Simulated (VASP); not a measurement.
# Be2S (P4/mmm) in VASP: further runs

Runs on Be2S. Level: PBE. Tasks: relaxation of cell and atoms, single point.

Program: VASP 6.6.1. These are calculated values, not measurements. Logs are shortened: lines on timing, memory, paths and dates and some standing lists are left out, and cuts for length are marked.

## (1) The cell of the first run

It takes space group P4/mmm (No. 123, tetragonal). The conventional cell has a = 2.959 Å, b = 2.959 Å, c = 5.350 Å, α = 90.00°, β = 90.00°, γ = 90.00°. Within 3.1 Å of Be (site symmetry 4mm) lie 6 Be at 2.32 to 3.03 Å and 4 S at 2.39 Å. S (site symmetry 4/mmm) has 8 Be at 2.39 Å and 4 S at 2.96 Å within 3.2 Å.

The cell was generated, and may not be a known phase.

## (2) Relaxation of cell and atoms, PBE

INCAR

```
  PREC = Accurate
  ENCUT = 600
  EDIFF = 1E-7
  ISMEAR = 0
  SIGMA = 0.2
  LREAL = F
  LASPH = T
  NELM = 120
  ALGO = Normal
  ISIF = 3
  LWAVE = F
  LCHARG = F
  GGA = PE
  IBRION = 2
  NSW = 36
  EDIFFG = -0.08
  GGA_COMPAT = F
  NELMIN = 4
```

KPOINTS

```
Automatic mesh
0
Gamma
  7 7 4
```

POSCAR

```
Be2S
1.0
    2.9587202400      0.0000000000      0.0000000000
    0.0000000000      2.9587202400      0.0000000000
    0.0000000000      0.0000000000      5.3504031200
Be S
2 1
Direct
    0.0000000000      0.0000000000      0.2835988500
    0.0000000000      0.0000000000      0.7164011500
    0.5000000000      0.5000000000      0.5000000000
```

Potentials or basis: VASP PAW PBE potentials, release 64 (Be, S).

Launch:

```console
$ cat potpaw_PBE.64/Be/POTCAR potpaw_PBE.64/S/POTCAR > POTCAR
$ mpirun -np 1 vasp_std > vasp.out
```

OUTCAR:

```text
PREC = Accurate
   ENCUT = 600
   EDIFF = 1E-7
   ISMEAR = 0
   LREAL = F
   LASPH = T
   NELM = 120
   ISIF = 3
   GGA = PE
   IBRION = 2
   NSW = 36
   EDIFFG = -0.08
   NELMIN = 4

 ion  position               nearest neighbor table
   1  0.000  0.000  0.284-   2 2.32   3 2.39   3 2.39   3 2.39   3 2.39
   2  0.000  0.000  0.716-   1 2.32   3 2.39   3 2.39   3 2.39   3 2.39
   3  0.500  0.500  0.500-   1 2.39   2 2.39   1 2.39   2 2.39   1 2.39   2 2.39   1 2.39   2 2.39

  LATTYP: Found a simple tetragonal cell.
 ALAT       =     2.9587202400
 C/A-ratio  =     1.8083504644

  Lattice vectors:

 A1 = (   2.9587202400,   0.0000000000,   0.0000000000)
 A2 = (   0.0000000000,   2.9587202400,   0.0000000000)
 A3 = (   0.0000000000,   0.0000000000,   5.3504031200)

Analysis of symmetry for initial positions (statically):
=====================================================================
 Subroutine PRICEL returns:
 Original cell was already a primitive cell.

 Routine SETGRP: Setting up the symmetry group for a
 simple tetragonal supercell.

 Subroutine GETGRP returns: Found 16 space group operations
 (whereof 16 operations were pure point group operations)
 out of a pool of 16 trial point group operations.

The static configuration has the point symmetry D_4h.

Analysis of symmetry for dynamics (positions and initial velocities):
=====================================================================
 Subroutine PRICEL returns:
 Original cell was already a primitive cell.

 Routine SETGRP: Setting up the symmetry group for a
 simple tetragonal supercell.

 Subroutine GETGRP returns: Found 16 space group operations
 (whereof 16 operations were pure point group operations)
 out of a pool of 16 trial point group operations.

The dynamic configuration has the point symmetry D_4h.

 Subroutine INISYM returns: Found 16 space group operations
 (whereof 16 operations are pure point group operations),
 and found     1 'primitive' translations

----------------------------------------------------------------------------------------

                                     Primitive cell

  volume of cell :      46.8376

  direct lattice vectors                    reciprocal lattice vectors
     2.958720240  0.000000000  0.000000000     0.337983966  0.000000000  0.000000000
     0.000000000  2.958720240  0.000000000     0.000000000  0.337983966  0.000000000
     0.000000000  0.000000000  5.350403120     0.000000000  0.000000000  0.186901805

  length of vectors
     2.958720240  2.958720240  5.350403120     0.337983966  0.337983966  0.186901805

  position of ions in fractional coordinates (direct lattice)
     0.000000000  0.000000000  0.283598850
     0.000000000  0.000000000  0.716401150
     0.500000000  0.500000000  0.500000000

  ion indices of the primitive-cell ions
   primitive index   ion index
                 1           1
                 2           2
                 3           3

----------------------------------------------------------------------------------------

 KPOINTS: Automatic mesh

Automatic generation of k-mesh.
 Grid dimensions read from file:
 generate k-points for:    7    7    4

 Generating k-lattice:

  Cartesian coordinates                     Fractional coordinates (reciprocal lattice)
     0.048283424  0.000000000  0.000000000     0.142857143  0.000000000  0.000000000
     0.000000000  0.048283424  0.000000000     0.000000000  0.142857143  0.000000000
     0.000000000  0.000000000  0.046725451     0.000000000  0.000000000  0.250000000

  Length of vectors
     0.048283424  0.048283424  0.046725451

  Shift w.r.t. Gamma in fractional coordinates (k-lattice)
     0.000000000  0.000000000  0.000000000

 Subroutine IBZKPT returns following result:
 ===========================================

 Found     30 irreducible k-points:

 Following reciprocal coordinates:
            Coordinates               Weight
  0.000000  0.000000  0.000000      1.000000
  0.142857  0.000000  0.000000      4.000000
  0.285714  0.000000  0.000000      4.000000
  0.428571  0.000000  0.000000      4.000000
  0.142857  0.142857  0.000000      4.000000
  0.285714  0.142857  0.000000      8.000000
[... 16 lines left out ...]
  0.285714  0.000000  0.500000      4.000000
  0.428571  0.000000  0.500000      4.000000
 [... further k-points ...]
   k-points           NKPTS =     30   k-points in BZ     NKDIM =     30   number of bands    NBANDS=      9
   number of dos      NEDOS =    301   number of ions     NIONS =      3
   total plane-waves  NPLWV =  27648
   dimension x,y,z NGX =    24 NGY =   24 NGZ =   48
   dimension x,y,z NGXF=    48 NGYF=   48 NGZF=   96
   ions per type =               2   1
   NGX,Y,Z   is equivalent  to a cutoff of  13.49, 13.49, 14.91 a.u.
   NGXF,Y,Z  is equivalent  to a cutoff of  26.97, 26.97, 29.83 a.u.
 SYSTEM =  unknown system
   PREC   = accura    normal or accurate (medium, high low for compatibility)
   ISTART =      0    job   : 0-new  1-cont  2-samecut
   ICHARG =      2    charge: 1-file 2-atom 10-const
   ISPIN  =      1    spin polarized calculation?
   LNONCOLLINEAR =      F non collinear calculations
   LSORBIT =      F    spin-orbit coupling
   LASPH  =      T    aspherical Exc in radial PAW
   ENCUT  =  600.0 eV  44.10 Ry    6.64 a.u.   5.91  5.91 10.69*2*pi/ulx,y,z
   NELM   =    120;   NELMIN=  4; NELMDL= -5     # of ELM steps
   EDIFF  = 0.1E-06   stopping-criterion for ELM
   LREAL  =      F    real-space projection
   EDIFFG = -.8E-01   stopping-criterion for IOM
   NSW    =     36    number of steps for IOM
   IBRION =      2    ionic relax: 0-MD 1-quasi-New 2-CG
   NFREE  =      1    steps in history (QN), initial steepest desc. (CG)
   ISIF   =      3    stress and relaxation
   ISYM   =      2    0-nonsym 1-usesym 2-fastsym
   POTIM  = 0.5000    time-step for ionic-motion
   TEBEG  =    0.0;   TEEND  =   0.0 temperature during run
   PSTRESS=    0.0 pullay stress
   NELECT =      10.0000    total number of electrons
   NUPDOWN=      -1.0000    fix difference up-down
   EMIN   =  10.00;   EMAX   =-10.00  energy-range for DOS
   EFERMI =   0.00;   METHOD = LEGACY
   ISMEAR =     0;   SIGMA  =   0.20  broadening in eV -4-tet -1-fermi 0-gaus
   EFERMI_NEDOS =   21; number of points for ismear=-14 and -15
   IALGO  =     38    algorithm
   IMIX   =      4    mixing-type and parameters
     AMIX     =   0.40;   BMIX     =  1.00
     AMIX_MAG =   1.60;   BMIX_MAG =  1.00
  volume/ion in A,a.u.               =      15.61       105.36
  Fermi-wavevector in a.u.,A,eV,Ry     =   0.978461  1.849023 13.026019  0.957385
  Thomas-Fermi vector in A             =   2.109238
   LORBIT       =      0    0 simple, 1 ext, 2 COOP (PROOUT), +10 PAW based schemes
   GGA     = PE    functional components
   LHFCALC =     F    Hartree Fock is set to
   AEXX    =    0.0000 exact exchange contribution
   IVDW    =     0    specifies the selected vdW correction
   LEPSILON=     F    determine dielectric tensor
   LRPA    =     F    only Hartree local field effects (RPA)
 conjugate gradient relaxation of ions
 non-spin polarized calculation
 Gauss-broadening in eV      SIGMA  =   0.20
  energy-cutoff  :      600.00
  volume of cell :       46.84
 maximum number of plane-waves:      1592
 NGX is ok and might be reduce to    24

--------------------------------------- Ionic step        1  -------------------------------------------

 number of electron      10.0000000 magnetization

 Free energy of the ion-electron system (eV)
  ---------------------------------------------------
  ext. energy  EPLUGINS =         0.00000000
  ---------------------------------------------------
  free energy    TOTEN  =        -9.71412633 eV

  energy without entropy =       -9.68431343  energy(sigma->0) =       -9.69921988

 E-fermi :   4.1778     XC(G=0):  -9.1111

 val. band max:        4.1585773629   @ k =   0.4286   0.2857   0.5000
 cond. band min:       4.2035830168   @ k =   0.4286   0.2857   0.2500
 fundamental gap:      0.0450056540
 Fermi energy:         4.1777745779

 k-point     1 :       0.0000    0.0000    0.0000
  band No.  band energies     occupation
      1     -11.6595      2.00000
      2      -2.2537      2.00000
      3       1.0400      2.00000
      4       2.1876      2.00000
      5       2.1876      2.00000
      6       6.1848      0.00000
      7       9.0889      0.00000
      8       9.3523      0.00000
      9      10.7179      0.00000
[... 854 lines left out ...]
 POSITION                                       TOTAL-FORCE (eV/Angst)
 -----------------------------------------------------------------------------------
      0.00000      0.00000      1.09399        -0.000000      0.000000     -0.179739
      0.00000      0.00000      3.22652         0.000000     -0.000000      0.179739
      1.48836      1.48836      2.16026         0.000000      0.000000      0.000000
 -----------------------------------------------------------------------------------
    total drift:                               -0.000000      0.000000     -0.000000

  FREE ENERGIE OF THE ION-ELECTRON SYSTEM (eV)
  ---------------------------------------------------
  free  energy   TOTEN  =       -10.6501550789 eV

  energy  without entropy=      -10.6268374089  energy(sigma->0) =      -10.63849624

--------------------------------------- Ionic step        9  -------------------------------------------

 number of electron      10.0000001 magnetization

 Free energy of the ion-electron system (eV)
  ---------------------------------------------------
  ext. energy  EPLUGINS =         0.00000000
  ---------------------------------------------------
  free energy    TOTEN  =       -10.65284269 eV

  energy without entropy =      -10.62968117  energy(sigma->0) =      -10.64126193

 E-fermi :   5.4765     XC(G=0):  -9.9501

 val. band max:        5.4742014448   @ k =   0.4286   0.2857   0.2500
 cond. band min:       5.5535885346   @ k =   0.4286   0.2857   0.5000
 fundamental gap:      0.0793870898
 Fermi energy:         5.4765249700

 k-point     1 :       0.0000    0.0000    0.0000
  band No.  band energies     occupation
      1     -10.1237      2.00000
      2       0.3765      2.00000
      3       2.1617      2.00000
      4       3.4701      2.00000
      5       3.4701      2.00000
      6       7.4695      0.00000
      7      10.6409      0.00000
      8      13.4513      0.00000
      9      13.4513      0.00000
[... 298 lines left out ...]
 POSITION                                       TOTAL-FORCE (eV/Angst)
 -----------------------------------------------------------------------------------
      0.00000      0.00000      1.08105        -0.000000     -0.000000     -0.063950
      0.00000      2.97703      3.22321         0.000000      0.000000      0.063950
      1.48852      1.48852      2.15213        -0.000000      0.000000      0.000000
 -----------------------------------------------------------------------------------
    total drift:                               -0.000000      0.000000     -0.000000

  FREE ENERGIE OF THE ION-ELECTRON SYSTEM (eV)
  ---------------------------------------------------
  free  energy   TOTEN  =       -10.6528426928 eV

  energy  without entropy=      -10.6296811736  energy(sigma->0) =      -10.64126193

 reached required accuracy - stopping structural energy minimisation
```

Run time: 1.8 min. Hardware: 1 thread of Intel Xeon 8481C, shared host; peak memory 0.17 GiB.

Results:

```yaml
Free_energy: -10.6528 eV
Relaxed_volume: 12.72 Å³/atom
Relaxed_cell: a = 2.977 Å, b = 2.977 Å, c = 4.304 Å, α = 90.00°, β = 90.00°, γ = 90.00°
Space_group_after_relaxing_to_0.1_Å: P4/mmm (No. 123)
Energy_gained_by_relaxing: 312.9 meV/atom
Ionic_steps: 9
Pressure_after_relaxing: -0.1 GPa
Largest_force_after_relaxing: 0.064 eV/Å
Band_gap_on_the_k_mesh: zero (bands 5 and 6 overlap by 0.98 eV)
```

Forces in eV/Å, atoms in the order of the input:
```
Be   0.000  0.000 -0.064
Be   0.000  0.000  0.064
S    0.000  0.000  0.000
```

Step by step:
```
step  energy change (eV)  largest force (eV/Å)  pressure (GPa)  volume (Å³)
   1              0.0000                0.1025           -6.16        46.84
   2             -0.5203                0.7766           -3.94        42.72
   3             -0.6670                1.5770           -1.52        40.47
   4             -0.6807                2.0382            0.05        39.37
   5             -0.8758                0.6070            2.63        36.90
   6             -0.8765                0.6778            2.44        37.00
   7             -0.9357                0.2097           -0.11        38.18
   8             -0.9360                0.1797           -0.31        38.28
   9             -0.9387                0.0639           -0.07        38.15
```

Final structure:
```cif
data_structure
_symmetry_space_group_name_H-M 'P 1'
_symmetry_Int_Tables_number 1
_cell_length_a 2.9770
_cell_length_b 2.9770
_cell_length_c 4.3043
_cell_angle_alpha 90.000
_cell_angle_beta 90.000
_cell_angle_gamma 90.000
_cell_volume 38.15
loop_
_atom_site_label
_atom_site_type_symbol
_atom_site_fract_x
_atom_site_fract_y
_atom_site_fract_z
_atom_site_occupancy
Be1 Be 0.00000 0.00000 0.25116 1
Be2 Be 0.00000 0.00000 0.74884 1
S1 S 0.50000 0.50000 0.50000 1
```

Caveat: the volume moved by over 15 % at a fixed basis, so the end points are rough; the relaxation stopped at a loose force limit of 0.08 eV/Å, so its end isn't a converged minimum.

## (3) Single point, PBE

This run uses another cell than the first one, of 12.70 Å³/atom.

INCAR

```
  ALGO = Normal
  EDIFF = 1E-6
  ENCUT = 600
  GGA = PE
  GGA_COMPAT = F
  ISIF = 2
  ISMEAR = 0
  LASPH = T
  LCHARG = T
  LELF = T
  LREAL = F
  LVHAR = T
  LWAVE = F
  NBANDS = 12
  NELM = 120
  PREC = Accurate
  SIGMA = 0.2
```

KPOINTS

```
k-points
0
Gamma
  7 7 4
```

POSCAR

```
Be2S
1.0
    2.9739549601      0.0000000000      0.0000000000
    0.0000000000      2.9739549601      0.0000000000
    0.0000000000      0.0000000000      4.3062465765
Be S
2 1
Direct
    0.0000000000      0.0000000000      0.2501593750
    0.0000000000      0.0000000000      0.7498406250
    0.5000000000      0.5000000000      0.5000000000
```

Potentials or basis: VASP PAW PBE potentials, release 64 (Be, S).

Launch:

```console
$ cat potpaw_PBE.64/Be/POTCAR potpaw_PBE.64/S/POTCAR > POTCAR
$ mpirun -np 1 vasp_std > vasp.out
```

It took 15 s on 1 thread of Intel Xeon 8481C, shared host; peak memory 0.15 GiB.

Results (log left out):

* Free energy: -10.6527 eV
* Pressure: 0.1 GPa
* Largest force: 0.008 eV/Å
* Band gap on the k mesh: zero (bands 5 and 6 overlap by 0.96 eV)

Forces on the atoms (eV/Å):
```
Be   0.000  0.000 -0.008
Be   0.000  0.000  0.008
S    0.000  0.000  0.000
```

Stress tensor (GPa, compression positive):
```
 0.23  0.00  0.00
 0.00  0.23  0.00
 0.00  0.00 -0.22
```

Levels at points of the mesh, in eV from the Fermi level:
```csv
k point,band 3,band 4,band 5,band 6,band 7,band 8
"(0.00, 0.00, 0.00)",-3.35,-2.00,-2.00,2.02,5.16,7.97
"(0.00, 0.00, 0.50)",-1.83,-1.83,0.87,2.05,5.53,5.87
```

Caveat: the k points lie up to 0.36 Å⁻¹ apart, too coarse for converged energies and pressures of a metal.

The gap in the log of VASP goes by the Fermi energy; the results here count the filled bands.